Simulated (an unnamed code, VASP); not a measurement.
# One calculation of Rb, two programs

```
CELL_PARAMETERS angstrom
0.00000 3.62920 3.62920
3.62920 0.00000 3.62920
3.62920 3.62920 0.00000
ATOMIC_POSITIONS crystal
Rb 0.00000 0.00000 0.00000
```

Alike in both runs: functional r2SCAN; k mesh 8 × 8 × 8; occupations fermi-dirac, width 0.1 eV; no spin polarisation.

The unnamed code relaxed the structure, and its values are those at the end. VASP's run is a single point on that final structure, the one shown.

```csv
,VASP,unnamed code
version,VASP 6.6.1,unnamed code
potentials or method,"VASP PAW PBE potentials, release 64 (Rb_sv)","plane waves (500 eV) with PAW, scalar-relativistic"
plane-wave cutoff (eV),550,500
valence electrons in the cell,9,9
```

```tsv
	VASP	unnamed code	unnamed code less VASP
pressure (GPa)	0.0	0.0	-0.01
```

VASP's potentials were made for PBE, not for r2SCAN.

How long it took:

|  | unnamed code | VASP |
| --- | --- | --- |
| wall time | 31 s | not given |
| run on | 1 thread | 1 core |
| processor | Intel Xeon Platinum 8259CL (Skylake/Cascade Lake) | Intel Xeon Platinum 8375C (Ice Lake) |
| launch command | `dft run input.yaml --threads 1 --pin off --max-ram 3584MiB --backend cpu --events-out ev --progress --plain --runs-dir out` | `mpirun -np 1 vasp_std > vasp.out` |

Each time is that of a single run on a shared host, so it is rough. The unnamed code's time covers its whole relaxation, of 5 steps. The unnamed code was a development build.
